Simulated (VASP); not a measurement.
A run of VASP 6.6.1 is set up as follows.

The input INCAR:

```
SYSTEM = Ge4Pt
PREC = Accurate
ENCUT = 450
EDIFF = 1E-7
ISMEAR = 0
SIGMA = 0.1
LREAL = .False.
LASPH = .True.
NELM = 120
ALGO = Normal
ISIF = 2
LWAVE = .False.
LCHARG = .False.
LDIPOL = .True.
IDIPOL = 3
DIPOL = 0.5 0.5 0.358
GGA = PE
IBRION = 2
NSW = 36
EDIFFG = -0.025
GGA_COMPAT = .False.
NELMIN = 4
NELMDL = -8
```

The input KPOINTS:

```
regular mesh
0
Gamma
  9 9 1
  0 0 0
```

File POSCAR:

```
Ge4Pt
1.0
    4.0740542166      0.0000000000      0.0000000000
   -2.0370271083      3.5282344480      0.0000000000
    0.0000000000      0.0000000000     19.7403206193
Ge Pt
4 1
Selective dynamics
Direct
    0.3333333333      0.6666666667      0.2026309540  F F F
    0.0000000000      0.0000000000      0.2447585796  F F F
    0.0000000000      0.0000000000      0.3792011865  F F F
    0.6666666667      0.3333333333      0.4174360072  F F F
    0.6666666667      0.3333333333      0.5471198177  F F T
```

Potentials or basis: VASP PAW PBE potentials, release 64 (Ge_d, Pt).

Command:

```console
$ cat potpaw_PBE.64/Ge_d/POTCAR potpaw_PBE.64/Pt/POTCAR > POTCAR
$ mpirun -np 1 vasp_std > vasp.out
```

Q: What does it give for the energy gained by relaxing?

A: 62.7 meV/atom.

Q: Estimate the band gap on the k mesh.

A: Zero (bands 33 and 34 overlap by 0.10 eV).

Final structure:
```
Ge Pt
1.0
     4.07405    0.00000    0.00000
    -2.03703    3.52823    0.00000
     0.00000    0.00000   19.74032
Ge Pt
4 1
Cartesian
  0.0000 2.3522 4.0000
  0.0000 0.0000 4.8316
  0.0000 0.0000 7.4856
  2.0370 1.1761 8.2403
  2.0370 1.1761 10.5382
```

Caveat: spin-orbit coupling is left out, which moves the levels of the heavy elements.

Timing: the PBE relaxation behind this (5 atoms in its input) took 21 min on one MPI rank of Intel Xeon 8259CL. The host was shared with other jobs, which can slow a run.
